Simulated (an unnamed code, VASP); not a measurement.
## C in VASP and in the unnamed code

```
C
1.0
     0.00000    1.78012    1.78012
     1.78012    0.00000    1.78012
     1.78012    1.78012    0.00000
C
2
Direct
  0.00000 0.00000 0.00000
  0.25000 0.25000 0.25000
```

Alike in both runs: task single point; functional HSE06; k mesh 8 × 8 × 8; no spin polarisation.

|  | VASP | unnamed code |
| --- | --- | --- |
| version | VASP 6.6.1 | unnamed code |
| potentials or method | VASP PAW PBE potentials, release 64 (C) | plane waves, PAW |
| plane-wave cutoff (eV) | 520 | 420 |
| occupations | gaussian, width 0.01 eV | fixed |
| valence electrons in the cell | 8 | 8 |

```csv
,VASP,unnamed code,unnamed code less VASP
gap on the k mesh at the Fermi level (eV),5.29,5.30,+0.009
pressure (GPa),-4.9,-5.7,-0.90
```

The unnamed code's warnings: stress exchange threshold loose, stress scf threshold loose.

Cost of the runs:

|  | VASP | unnamed code |
| --- | --- | --- |
| wall time | not given | 32 s |
| run on | 1 core | 1 thread |
| processor | Intel Xeon Platinum 8259CL (Skylake/Cascade Lake) | Intel Xeon Platinum 8259CL (Skylake/Cascade Lake) |
| launch command | `mpirun -np 1 vasp_std > vasp.out` | `dft run input.yaml --threads 1 --pin off --max-ram 2304MiB --backend cpu --events-out ev --progress --plain --runs-dir out` |

Each run was timed once on a shared host, so it is rough. A run may also have computed things that aren't shown. The unnamed code was a development build. These times show the scale of the cost.
